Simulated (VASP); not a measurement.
Set up this calculation in VASP 6.6.1, as the native input.

* Task: single point
* Functional: r2SCAN
* Potentials or basis: VASP PAW PBE potentials, release 64 (K_sv, F)
* Cutoff: 660 eV
* k mesh: 6 × 6 × 6
* Occupations: gaussian, width 0.01 eV
* Spin: no spin polarisation
* Dipole correction: no
* Further INCAR settings: ALGO = Normal; EDIFF = 1e-06; NBANDS = 15

Crystal: KF.

```
K F
1.0
     0.00000    2.65896    2.65896
     2.65896    0.00000    2.65896
     2.65896    2.65896    0.00000
K F
1 1
Direct
  0.00000 0.00000 0.00000
  0.50000 0.50000 0.50000
```

The input as run:

POSCAR

```
KF
1.0
    0.0000000000      2.6589605635      2.6589605635
    2.6589605635      0.0000000000      2.6589605635
    2.6589605635      2.6589605635      0.0000000000
K F
1 1
Direct
    0.0000000000      0.0000000000      0.0000000000
    0.5000000000      0.5000000000      0.5000000000
```

INCAR.step1

```
ALGO     = Normal         # electronic algorithm
EDIFF    = 1E-5           # SCF threshold, eV
ENCUT    = 660            # plane-wave cutoff, eV
GGA      = PE             # functional
GGA_COMPAT= False        
ISMEAR   = 0              # smearing method
LASPH    = True           # aspherical terms in the spheres
LCHARG   = False          # write CHGCAR
LREAL    = False          # projectors in reciprocal space
LWAVE    = True           # write WAVECAR
NBANDS   = 15             # bands
NELM     = 120            # most SCF steps
PREC     = Accurate       # precision mode
SIGMA    = 0.01           # smearing width, eV
```

INCAR.step2

```
ALGO     = Normal         # electronic algorithm
EDIFF    = 1E-6           # SCF threshold, eV
ENCUT    = 660            # plane-wave cutoff, eV
GGA_COMPAT= False        
ISIF     = 2              # what is computed and relaxed
ISMEAR   = 0              # smearing method
ISTART   = 1            
LASPH    = True           # aspherical terms in the spheres
LCHARG   = False          # write CHGCAR
LMIXTAU  = True         
LREAL    = False          # projectors in reciprocal space
LWAVE    = False          # write WAVECAR
METAGGA  = R2SCAN         # meta-GGA
NBANDS   = 15             # bands
NELM     = 120            # most SCF steps
PREC     = Accurate       # precision mode
SIGMA    = 0.01           # smearing width, eV
```

KPOINTS

```
k-points
0
Gamma
  6 6 6
```

Potentials or basis: VASP PAW PBE potentials, release 64 (K_sv, F).

Command:

```bash
$ cat potpaw_PBE.64/K_sv/POTCAR potpaw_PBE.64/F/POTCAR > POTCAR
$ cp INCAR.step1 INCAR
$ mpirun -np 1 vasp_std > vasp.out
$ cp INCAR.step2 INCAR
$ mpirun -np 1 vasp_std > vasp.out
```

It gave:

```yaml
Pressure: -0.1 GPa
Band_gap_on_the_k_mesh: 6.91 eV
```

Caveat: the PAW data sets were made with another functional, which shifts forces and pressure a little.

It took 37 s on 1 thread of Intel(R) Xeon(R) Processor (Emerald Rapids), on a shared host, peak memory 0.19 GiB.
